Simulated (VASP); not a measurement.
Write the native input for VASP 6.6.1 that does the following.

* Task: single point
* Functional: PBE
* Potentials or basis: VASP PAW PBE potentials, release 64 (Be)
* Cutoff: 520 eV
* k mesh: 21 × 21 × 1
* Occupations: fermi-dirac, width 0.05 eV
* Spin: no spin polarisation
* Dipole correction: yes
* k mesh for the DOS: 32 × 32 × 1
* Occupations for the DOS: tetrahedron
* Further INCAR settings: ALGO = Normal; EDIFF = 1e-06; NBANDS = 13

The system is Be, a slab with vacuum.

```
CELL_PARAMETERS angstrom
2.26131 0.00000 0.00000
-1.13065 1.95835 0.00000
0.00000 0.00000 23.13800
ATOMIC_POSITIONS crystal
Be 0.00000 0.00000 0.34575
Be 0.33333 0.66667 0.42288
Be 0.00000 0.00000 0.50000
Be 0.33333 0.66667 0.57712
Be 0.00000 0.00000 0.65425
```

The input as run:

POSCAR

```
Be
1.0
    2.2613065234      0.0000000000      0.0000000000
   -1.1306532617      1.9583488950      0.0000000000
    0.0000000000      0.0000000000     23.1380000000
Be
5
Direct
    0.0000000000      0.0000000000      0.3457505600
    0.3333333340      0.6666666660      0.4228752801
    0.0000000000      0.0000000000      0.4999999998
    0.3333333340      0.6666666660      0.5771247199
    0.0000000000      0.0000000000      0.6542494400
```

INCAR.step1

```
SYSTEM = Be
ALGO = Normal
DIPOL = 0.5 0.5 0.500
EDIFF = 1E-6
ENCUT = 520
GGA = PE
IDIPOL = 3
ISIF = 2
ISMEAR = -1
LASPH = .TRUE.
LCHARG = .TRUE.
LDIPOL = .TRUE.
LREAL = .FALSE.
LWAVE = .FALSE.
NBANDS = 13
NELM = 100
PREC = Accurate
SIGMA = 0.05
```

KPOINTS.step1

```
k-points
0
G
  21 21 1
  0 0 0
```

INCAR.step2

```
SYSTEM = Be
ALGO = Normal
DIPOL = 0.5 0.5 0.500
EDIFF = 1E-6
ENCUT = 520
GGA = PE
ICHARG = 11
IDIPOL = 3
ISIF = 2
ISMEAR = -5
LASPH = .TRUE.
LCHARG = .FALSE.
LDIPOL = .TRUE.
LORBIT = 10
LREAL = .FALSE.
LWAVE = .FALSE.
NBANDS = 13
NEDOS = 2001
NELM = 100
PREC = Accurate
SIGMA = 0.05
```

KPOINTS.step2

```
k-points
0
G
  32 32 1
  0 0 0
```

Potentials or basis: VASP PAW PBE potentials, release 64 (Be).

The run is started by

```console
$ cat potpaw_PBE.64/Be/POTCAR > POTCAR
$ cp INCAR.step1 INCAR
$ cp KPOINTS.step1 KPOINTS
$ mpirun -np 1 vasp_std > vasp.out
$ cp INCAR.step2 INCAR
$ cp KPOINTS.step2 KPOINTS
$ mpirun -np 1 vasp_std > vasp.out
```

Results of the run:

```
Valence electrons inside the program's atomic spheres : Be 1.06, 1.17 (each value once)
```

Wall time 4.5 min on 1 thread of Intel Xeon 8259CL (shared host), peak memory 0.27 GiB.
